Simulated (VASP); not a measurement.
Here is a VASP 6.6.1 calculation.

The input INCAR:

```
ALGO = Normal
DIPOL = 0.5 0.5 0.500
EDIFF = 1E-7
EDIFFG = -0.02
ENCUT = 520
GGA = PS
IBRION = 2
IDIPOL = 3
ISIF = 2
ISMEAR = 0
KPAR = 4
LASPH = T
LCHARG = F
LDIPOL = T
LREAL = F
LWAVE = F
NELM = 100
NSW = 80
PREC = Accurate
SIGMA = 0.1
```

KPOINTS

```
k-points
0
Gamma
  8 8 1
```

The input POSCAR:

```
InAs
1.0
    4.3044884346      0.0000000000      0.0000000000
    0.0000000000      4.3044884346      0.0000000000
    0.0000000000      0.0000000000     25.6530653659
As In
4 4
Direct
    0.0000000000      0.5000000000      0.2923627213
    0.5000000000      0.0000000000      0.4110125948
    0.0000000000      0.5000000000      0.5296624684
    0.5000000000      0.0000000000      0.6483123419
    0.5000000000      0.5000000000      0.3516876581
    0.0000000000      0.0000000000      0.4703375316
    0.5000000000      0.5000000000      0.5889874052
    0.0000000000      0.0000000000      0.7076372787
```

Potentials or basis: VASP PAW PBE potentials, release 64 (As, In_d).

Run with:

```sh
$ cat potpaw_PBE.64/As/POTCAR potpaw_PBE.64/In_d/POTCAR > POTCAR
$ mpirun -np 4 vasp_std > vasp.out
```

(1) Estimate the energy gained by relaxing.

(2) Estimate the band gap on the k mesh.

Answers

(1) 5.0 meV/atom.

(2) zero (bands 36 and 37 overlap by 0.52 eV).

Caveat: spin-orbit coupling is left out, which moves the levels of the heavy elements.

Cost: the PBEsol relaxation behind this (8 atoms in its input) needed 39 min of wall time on 4 MPI ranks of Intel Xeon Platinum 8259CL (Skylake/Cascade Lake). The host was shared with other jobs, which can slow a run.
